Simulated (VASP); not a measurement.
# HfO2 (Fm-3m) in VASP: a series of runs

HfO2 is run at these levels: LDA; tasks: single point, relaxation of cell and atoms.

Everything below comes from runs of VASP 6.6.1. Logs are shortened: lines on timing, memory, paths and dates and some standing lists are left out, and cuts for length are marked.

### Step 1. The cell of the first run

The structure is cubic, space group Fm-3m (No. 225). The conventional cell has a = 5.001 Å, b = 5.001 Å, c = 5.001 Å, α = 90.00°, β = 90.00°, γ = 90.00°. Hf (site symmetry m-3m) has 8 O at 2.17 Å within 2.9 Å. O (site symmetry -43m) has 4 Hf at 2.17 Å and 6 O at 2.50 Å within 2.9 Å.

### Step 2. Single point, LDA

INCAR

```
ALGO = Normal ; EDIFF = 1E-6
ENCUT = 600 ; GGA = CA
GGA_COMPAT = F ; ISIF = 2
ISMEAR = 0 ; LASPH = T
LCHARG = F ; LREAL = F
LWAVE = F ; NBANDS = 18
NELM = 120 ; PREC = Accurate
SIGMA = 0.01
```

KPOINTS

```
k-points
0
Gamma
  7 7 7
```

POSCAR

```
HfO2
1.0
    0.0000000000      2.5004515765      2.5004515765
    2.5004515765      0.0000000000      2.5004515765
    2.5004515765      2.5004515765      0.0000000000
Hf O
1 2
Direct
    0.0000000000      0.0000000000      0.0000000000
    0.2500000000      0.2500000000      0.2500000000
    0.7500000000      0.7500000000      0.7500000000
```

Potentials or basis: VASP PAW LDA potentials, release 64 (Hf_pv, O).

Run with:

```
$ cat potpaw_LDA.64/Hf_pv/POTCAR potpaw_LDA.64/O/POTCAR > POTCAR
$ mpirun -np 1 vasp_std > vasp.out
```

OUTCAR:

```text
EDIFF = 1E-6
   ENCUT = 600
   GGA = CA
   ISIF = 2
   ISMEAR = 0
   LASPH = T
   LREAL = F
   NELM = 120
   PREC = Accurate

 ion  position               nearest neighbor table
   1  0.000  0.000  0.000-   2 2.17   3 2.17   3 2.17   3 2.17   3 2.17   2 2.17   2 2.17   2 2.17

   2  0.250  0.250  0.250-   1 2.17   1 2.17   1 2.17   1 2.17
   3  0.750  0.750  0.750-   1 2.17   1 2.17   1 2.17   1 2.17

  LATTYP: Found a face centered cubic cell.
 ALAT       =     5.0009031530

  Lattice vectors:

 A1 = (   0.0000000000,   2.5004515765,   2.5004515765)
 A2 = (   2.5004515765,   0.0000000000,   2.5004515765)
 A3 = (   2.5004515765,   2.5004515765,   0.0000000000)

Analysis of symmetry for initial positions (statically):
=====================================================================
 Subroutine PRICEL returns:
 Original cell was already a primitive cell.

 Routine SETGRP: Setting up the symmetry group for a
 face centered cubic supercell.

 Subroutine GETGRP returns: Found 48 space group operations
 (whereof 48 operations were pure point group operations)
 out of a pool of 48 trial point group operations.

The static configuration has the point symmetry O_h .

Analysis of symmetry for dynamics (positions and initial velocities):
=====================================================================
 Subroutine PRICEL returns:
 Original cell was already a primitive cell.

 Routine SETGRP: Setting up the symmetry group for a
 face centered cubic supercell.

 Subroutine GETGRP returns: Found 48 space group operations
 (whereof 48 operations were pure point group operations)
 out of a pool of 48 trial point group operations.

The dynamic configuration has the point symmetry O_h .

 Subroutine INISYM returns: Found 48 space group operations
 (whereof 48 operations are pure point group operations),
 and found     1 'primitive' translations

----------------------------------------------------------------------------------------

                                     Primitive cell

  volume of cell :      31.2669

  direct lattice vectors                    reciprocal lattice vectors
     0.000000000  2.500451577  2.500451577    -0.199963880  0.199963880  0.199963880
     2.500451577  0.000000000  2.500451577     0.199963880 -0.199963880  0.199963880
     2.500451577  2.500451577  0.000000000     0.199963880  0.199963880 -0.199963880

  length of vectors
     3.536172532  3.536172532  3.536172532     0.346347601  0.346347601  0.346347601

  position of ions in fractional coordinates (direct lattice)
     0.000000000  0.000000000  0.000000000
     0.250000000  0.250000000  0.250000000
     0.750000000  0.750000000  0.750000000

  ion indices of the primitive-cell ions
   primitive index   ion index
                 1           1
                 2           2
                 3           3

----------------------------------------------------------------------------------------

 KPOINTS: k-points

Automatic generation of k-mesh.
 Grid dimensions read from file:
 generate k-points for:    7    7    7

 Generating k-lattice:

  Cartesian coordinates                     Fractional coordinates (reciprocal lattice)
    -0.028566269  0.028566269  0.028566269     0.142857143  0.000000000  0.000000000
     0.028566269 -0.028566269  0.028566269     0.000000000  0.142857143  0.000000000
     0.028566269  0.028566269 -0.028566269     0.000000000  0.000000000  0.142857143

  Length of vectors
     0.049478229  0.049478229  0.049478229

  Shift w.r.t. Gamma in fractional coordinates (k-lattice)
     0.000000000  0.000000000  0.000000000

 Subroutine IBZKPT returns following result:
 ===========================================

 Found     20 irreducible k-points:

 Following reciprocal coordinates:
            Coordinates               Weight
  0.000000  0.000000  0.000000      1.000000
  0.142857  0.000000  0.000000      8.000000
  0.285714  0.000000  0.000000      8.000000
  0.428571  0.000000  0.000000      8.000000
  0.142857  0.142857  0.000000      6.000000
  0.285714  0.142857  0.000000     24.000000
[... 12 lines left out ...]
 -0.428571  0.428571  0.142857     24.000000
 -0.285714  0.428571  0.142857     24.000000
   k-points           NKPTS =     20   k-points in BZ     NKDIM =     20   number of bands    NBANDS=     18
   number of dos      NEDOS =    301   number of ions     NIONS =      3
   total plane-waves  NPLWV =  21952
   dimension x,y,z NGX =    28 NGY =   28 NGZ =   28
   dimension x,y,z NGXF=    56 NGYF=   56 NGZF=   56
   ions per type =               1   2
   NGX,Y,Z   is equivalent  to a cutoff of  13.16, 13.16, 13.16 a.u.
   NGXF,Y,Z  is equivalent  to a cutoff of  26.33, 26.33, 26.33 a.u.
 SYSTEM =  unknown system
   PREC   = accura    normal or accurate (medium, high low for compatibility)
   ISTART =      0    job   : 0-new  1-cont  2-samecut
   ICHARG =      2    charge: 1-file 2-atom 10-const
   ISPIN  =      1    spin polarized calculation?
   LNONCOLLINEAR =      F non collinear calculations
   LSORBIT =      F    spin-orbit coupling
   LASPH  =      T    aspherical Exc in radial PAW
   ENCUT  =  600.0 eV  44.10 Ry    6.64 a.u.   7.06  7.06  7.06*2*pi/ulx,y,z
   NELM   =    120;   NELMIN=  2; NELMDL= -5     # of ELM steps
   EDIFF  = 0.1E-05   stopping-criterion for ELM
   LREAL  =      F    real-space projection
   EDIFFG = 0.1E-04   stopping-criterion for IOM
   NSW    =      0    number of steps for IOM
   IBRION =     -1    ionic relax: 0-MD 1-quasi-New 2-CG
   NFREE  =      0    steps in history (QN), initial steepest desc. (CG)
   ISIF   =      2    stress and relaxation
   ISYM   =      2    0-nonsym 1-usesym 2-fastsym
   POTIM  = 0.5000    time-step for ionic-motion
   TEBEG  =    0.0;   TEEND  =   0.0 temperature during run
   PSTRESS=    0.0 pullay stress
   NELECT =      22.0000    total number of electrons
   NUPDOWN=      -1.0000    fix difference up-down
   EMIN   =  10.00;   EMAX   =-10.00  energy-range for DOS
   EFERMI =   0.00;   METHOD = LEGACY
   ISMEAR =     0;   SIGMA  =   0.01  broadening in eV -4-tet -1-fermi 0-gaus
   EFERMI_NEDOS =   21; number of points for ismear=-14 and -15
   IALGO  =     38    algorithm
   IMIX   =      4    mixing-type and parameters
     AMIX     =   0.40;   BMIX     =  1.00
     AMIX_MAG =   1.60;   BMIX_MAG =  1.00
  volume/ion in A,a.u.               =      10.42        70.33
  Fermi-wavevector in a.u.,A,eV,Ry     =   1.456087  2.751605 28.846921  2.120189
  Thomas-Fermi vector in A             =   2.573046
   LORBIT       =      0    0 simple, 1 ext, 2 COOP (PROOUT), +10 PAW based schemes
   GGA     = CA    functional components
   LHFCALC =     F    Hartree Fock is set to
   AEXX    =    0.0000 exact exchange contribution
   IVDW    =     0    specifies the selected vdW correction
   LEPSILON=     F    determine dielectric tensor
   LRPA    =     F    only Hartree local field effects (RPA)
 non-spin polarized calculation
 Gauss-broadening in eV      SIGMA  =   0.01
  energy-cutoff  :      600.00
  volume of cell :       31.27
 maximum number of plane-waves:      1051
   NGX = 15   NGY = 15   NGZ = 15

 number of electron      22.0000000 magnetization

 Free energy of the ion-electron system (eV)
  ---------------------------------------------------
  ext. energy  EPLUGINS =         0.00000000
  ---------------------------------------------------
  free energy    TOTEN  =       -33.07413973 eV

  energy without entropy =      -33.07413973  energy(sigma->0) =      -33.07413973

 E-fermi :   4.4182     XC(G=0): -12.5289

 val. band max:        4.3223153915   @ k =  -0.4286   0.4286   0.0000
 cond. band min:       8.1961911241   @ k =   0.0000   0.0000   0.0000
 fundamental gap:      3.8738757325
 Fermi energy:         4.4181835585

 k-point     1 :       0.0000    0.0000    0.0000
  band No.  band energies     occupation
      1     -24.8923      2.00000
      2     -24.8923      2.00000
      3     -24.8923      2.00000
      4     -14.3182      2.00000
      5     -10.9432      2.00000
      6      -1.2487      2.00000
[... 10 lines left out ...]
     17      15.3113      0.00000
     18      17.2746      0.00000

 k-point     2 :       0.1429    0.0000    0.0000
  band No.  band energies     occupation
      1     -25.0021      2.00000
      2     -24.9042      2.00000
      3     -24.9042      2.00000
      4     -14.0117      2.00000
      5     -11.1948      2.00000
      6      -1.0421      2.00000
[... 10 lines left out ...]
     17      14.9379      0.00000
     18      17.2564      0.00000

 k-point     3 :       0.2857    0.0000    0.0000
  band No.  band energies     occupation
      1     -25.2344      2.00000
      2     -24.9305      2.00000
      3     -24.9305      2.00000
      4     -13.3629      2.00000
      5     -11.6099      2.00000
      6      -0.5738      2.00000
[... 10 lines left out ...]
     17      14.3789      0.00000
     18      17.0141      0.00000

 k-point     4 :       0.4286    0.0000    0.0000
  band No.  band energies     occupation
      1     -25.4085      2.00000
      2     -24.9515      2.00000
      3     -24.9515      2.00000
      4     -13.0071      2.00000
      5     -11.6764      2.00000
      6      -0.2222      2.00000
[... 291 lines left out ...]
      4     -12.4618      2.00000
      5     -11.9727      2.00000
      6      -0.7707      2.00000
[... 10 lines left out ...]
     17      15.7464      0.00000
     18      17.2342      0.00000

 k-point    19 :      -0.4286    0.4286    0.1429
  band No.  band energies     occupation
      1     -25.3750      2.00000
      2     -25.1184      2.00000
      3     -25.0375      2.00000
      4     -12.2530      2.00000
      5     -12.0403      2.00000
      6      -1.7262      2.00000
[... 10 lines left out ...]
     17      16.7405      0.00000
     18      17.2555      0.00000

 k-point    20 :      -0.2857    0.4286    0.1429
  band No.  band energies     occupation
      1     -25.2906      2.00000
      2     -25.2304      2.00000
      3     -25.0320      2.00000
      4     -12.2147      2.00000
      5     -12.0339      2.00000
      6      -1.2967      2.00000
[... 10 lines left out ...]
     17      17.0545      0.00000
     18      17.2435      0.00000

------------------------ aborting loop because EDIFF is reached ----------------------------------------

  FORCE on cell =-STRESS in cart. coord.  units (eV):
  Direction    XX          YY          ZZ          XY          YZ          ZX
  --------------------------------------------------------------------------------------
  -------------------------------------------------------------------------------------
  Total       -0.6822329     -0.6822329     -0.6822329      0.0000000      0.0000000      0.0000000
  in kB      -34.9589113    -34.9589113    -34.9589113      0.0000000      0.0000000      0.0000000
  external PRESSURE =     -34.9589113 kB  Pullay stress =       0.0000000 kB

 VOLUME and BASIS-vectors are now :
 -----------------------------------------------------------------------------
  energy-cutoff  :      600.00
  volume of cell :       31.27
      direct lattice vectors                 reciprocal lattice vectors
     0.000000000  2.500451577  2.500451577    -0.199963880  0.199963880  0.199963880
     2.500451577  0.000000000  2.500451577     0.199963880 -0.199963880  0.199963880
     2.500451577  2.500451577  0.000000000     0.199963880  0.199963880 -0.199963880

 POSITION                                       TOTAL-FORCE (eV/Angst)
 -----------------------------------------------------------------------------------
      0.00000      0.00000      0.00000        -0.000000      0.000000      0.000000
      1.25023      1.25023      1.25023        -0.000000     -0.000000     -0.000000
      3.75068      3.75068      3.75068         0.000000      0.000000      0.000000
 -----------------------------------------------------------------------------------
    total drift:                                0.000000      0.000000      0.000000

  FREE ENERGIE OF THE ION-ELECTRON SYSTEM (eV)
  ---------------------------------------------------
  free  energy   TOTEN  =       -33.0741397305 eV

  energy  without entropy=      -33.0741397305  energy(sigma->0) =      -33.07413973
```

It took 5 s on 1 thread of AMD EPYC 9R45 (Zen 5), shared host; peak memory 0.12 GiB.

What came out:

- Free energy: -33.0741 eV
- Pressure: -3.5 GPa
- Band gap on the k mesh: 3.87 eV (least direct gap 4.09 eV)

Levels at points of the mesh, in eV from the valence-band top:
```tsv
k point	band 8	band 9	band 10	band 11	band 12	band 13	band 14	band 15
(0.00, 0.00, 0.00)	-5.57	-0.54	-0.54	-0.54	3.87	3.87	6.12	10.99
```

Caveat: the cell stands under tension; spin-orbit coupling is left out, which moves the levels of the heavy elements; an odd mesh through Γ misses points on the zone boundary, where band edges can lie.

### Step 3. Relaxation of cell and atoms, LDA

This run uses another cell than the first one, of 11.15 Å³/atom.

INCAR

```
PREC = Accurate ; ENCUT = 600
EDIFF = 1E-7 ; ISMEAR = 0
SIGMA = 0.01 ; LREAL = F
LASPH = T ; NELM = 120
ALGO = Normal ; ISIF = 3
LWAVE = F ; LCHARG = F
IBRION = 2 ; NSW = 60
EDIFFG = -0.03 ; GGA_COMPAT = F
NELMIN = 4
```

KPOINTS

```
Automatic mesh
0
Gamma
  7 7 7
```

POSCAR

```
HfO2
1.0
    0.0000000000      2.5575000000      2.5575000000
    2.5575000000      0.0000000000      2.5575000000
    2.5575000000      2.5575000000      0.0000000000
Hf O
1 2
Direct
    0.0000000000      0.0000000000      0.0000000000
    0.2500000000      0.2500000000      0.2500000000
    0.7500000000      0.7500000000      0.7500000000
```

Potentials or basis: VASP PAW LDA potentials, release 64 (Hf_pv, O).

Run with:

```
$ cat potpaw_LDA.64/Hf_pv/POTCAR potpaw_LDA.64/O/POTCAR > POTCAR
$ mpirun -np 1 vasp_std > vasp.out
```

Wall time 18 s (1 thread of AMD EPYC 9R45 (Zen 5), shared host); peak memory 0.13 GiB.

The run converged. Its results:

```
Free energy                           : -33.0855 eV
Relaxed volume                        : 10.30 Å³/atom
Relaxed cell                          : a = 3.522 Å, b = 3.522 Å, c = 3.522 Å, α = 60.00°, β = 60.00°, γ = 60.00°
Space group after relaxing (to 0.1 Å) : Fm-3m (No. 225)
Energy gained by relaxing             : 56.4 meV/atom
Ionic steps                           : 4
Pressure after relaxing               : -0.1 GPa
Band gap on the k mesh                : 3.90 eV (least direct gap 4.13 eV)
```

Step by step:
| step | energy change (eV) | largest force (eV/Å) | pressure (GPa) | volume (Å³) |
| --- | --- | --- | --- | --- |
| 1 | 0.0000 | 0.0000 | -19.57 | 33.46 |
| 2 | 0.3005 | 0.0000 | 46.75 | 27.28 |
| 3 | -0.1691 | 0.0000 | -0.81 | 30.96 |
| 4 | -0.1693 | 0.0000 | -0.13 | 30.89 |

Final structure:
```yaml
crystal:
  lattice:
    - [0.00000, 2.49029, 2.49029]
    - [2.49029, 0.00000, 2.49029]
    - [2.49029, 2.49029, 0.00000]
  atoms:
    - { symbol: Hf, position: [0.00000, 0.00000, 0.00000] }
    - { symbol: O, position: [0.25000, 0.25000, 0.25000] }
    - { symbol: O, position: [0.75000, 0.75000, 0.75000] }
```

Levels at points of the mesh, in eV from the valence-band top:
| k point | band 9 | band 10 | band 11 | band 12 | band 13 | band 14 |
| --- | --- | --- | --- | --- | --- | --- |
| (0.00, 0.00, 0.00) | -0.54 | -0.54 | -0.54 | 3.90 | 3.90 | 6.22 |

Caveat: spin-orbit coupling is left out, which moves the levels of the heavy elements; an odd mesh through Γ misses points on the zone boundary, where band edges can lie.
